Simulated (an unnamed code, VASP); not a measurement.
**TaAgO3: VASP beside the unnamed code**

File INCAR:

```
SYSTEM = TaAgO3
ALGO     = Normal         ! electronic algorithm
EDIFF    = 1E-8           ! SCF threshold, eV
ENCUT    = 520            ! plane-wave cutoff, eV
GGA      = PS             ! functional
GGA_COMPAT= .False.      
ISIF     = 2              ! what is computed and relaxed
ISMEAR   = 0              ! smearing method
LASPH    = .True.         ! aspherical terms in the spheres
LCHARG   = .False.        ! write CHGCAR
LEFG     = .True.       
LREAL    = .False.        ! projectors in reciprocal space
LWAVE    = .False.        ! write WAVECAR
NBANDS   = 51             ! bands
NELM     = 120            ! most SCF steps
PREC     = Accurate       ! precision mode
SIGMA    = 0.01           ! smearing width, eV
```

KPOINTS

```
k-points
0
Gamma
  6 6 6
  0 0 0
```

File POSCAR:

```
TaAgO3
1.0
    2.7384546357      1.5810475211      4.6011975318
   -2.7384546357      1.5810475211      4.6011975318
    0.0000000000     -3.1620950422      4.6011975318
Ta Ag O
2 2 6
Direct
    0.0003401810      0.0003401810      0.0003401810
    0.5003401810      0.5003401810      0.5003401810
    0.2504189873      0.2504189873      0.2504189873
    0.7504189873      0.7504189873      0.7504189873
    0.8182895368      0.6826311121      0.2505201829
    0.2505201829      0.8182895368      0.6826311121
    0.6826311121      0.2505201829      0.8182895368
    0.7505201829      0.1826311121      0.3182895368
    0.1826311121      0.3182895368      0.7505201829
    0.3182895368      0.7505201829      0.1826311121
```

Input for the unnamed code:

```yaml
crystal:
  lattice:
    - [2.7384546357, 1.5810475211, 4.6011975318]
    - [-2.7384546357, 1.5810475211, 4.6011975318]
    - [0.0, -3.1620950422, 4.6011975318]
  atoms:
    - { symbol: Ta, position: [0.000340181, 0.000340181, 0.000340181] }
    - { symbol: Ta, position: [0.500340181, 0.500340181, 0.500340181] }
    - { symbol: Ag, position: [0.2504189873, 0.2504189873, 0.2504189873] }
    - { symbol: Ag, position: [0.7504189873, 0.7504189873, 0.7504189873] }
    - { symbol: O, position: [0.8182895368, 0.6826311121, 0.2505201829] }
    - { symbol: O, position: [0.2505201829, 0.8182895368, 0.6826311121] }
    - { symbol: O, position: [0.6826311121, 0.2505201829, 0.8182895368] }
    - { symbol: O, position: [0.7505201829, 0.1826311121, 0.3182895368] }
    - { symbol: O, position: [0.1826311121, 0.3182895368, 0.7505201829] }
    - { symbol: O, position: [0.3182895368, 0.7505201829, 0.1826311121] }
basis:
  ecutwfc: 420
kpoints:
  mp_grid: { grid: [6, 6, 6] }
hamiltonian:
  xc: pbesol
scf:
  occupations: { method: fixed }
output:
  forces: true
  stress: true
  eigenvalues: true
  efg: {}
  polarization: {}
checkpoint:
  read: start.run
  write: ck
  compress: false
  write_wavefunctions: false
  write_every: 100000
```

Alike in both runs: task electric field gradients; functional PBEsol; k mesh 6 × 6 × 6; no spin polarisation.

|  | VASP | unnamed code |
| --- | --- | --- |
| version | VASP 6.6.1 | unnamed code |
| potentials or method | VASP PAW PBE potentials, release 64 (Ta_pv, Ag, O) | scalar-relativistic, plane waves, PAW |
| plane-wave cutoff (eV) | 520 | 420 |
| occupations | gaussian, width 0.01 eV | fixed |
| valence electrons in the cell | 80 | 100 |

The unnamed code gave:

```
gap on the k mesh at the Fermi level (eV)            : 1.77
least direct gap on the mesh (eV)                    : 1.87
pressure (GPa)                                       : 0.0
rms of the force components (eV/Å)                   : 0.000
size of Vzz on the site where it differs most (V/Å²) : 43.5
```

**Question.** Which values does VASP return?

**Answer.** gap on the k mesh at the Fermi level (eV): 1.73; least direct gap on the mesh (eV): 1.83; pressure (GPa): 0.5; rms of the force components (eV/Å): 0.013; size of Vzz on the site where it differs most (V/Å²): 49.5.

VASP's potentials were made for PBE, not for PBEsol. Atom by atom the forces differ by 0.012 eV/Å (rms over components). VASP's potentials hold 80 valence electrons a cell and the unnamed code's 100, so a difference there can come from the potentials and not from the codes.

Neither program's run includes spin-orbit coupling.

Cost of the runs:

|  | VASP | unnamed code |
| --- | --- | --- |
| wall time | not given | 13 s |
| run on | 1 core | 4 threads |
| processor | AMD EPYC 7R43 (Zen 3) | Intel Xeon Platinum 8375C (Ice Lake) |
| launch command | `mpirun -np 1 vasp_std > vasp.out` | `dft run input.yaml --threads 4 --pin off --max-ram 10240MiB --backend cpu --events-out ev --progress --plain --runs-dir out` |

Each time is that of a single run on a host shared with other jobs, which can slow it. A time includes anything else that the run computed. The unnamed code was a development build.
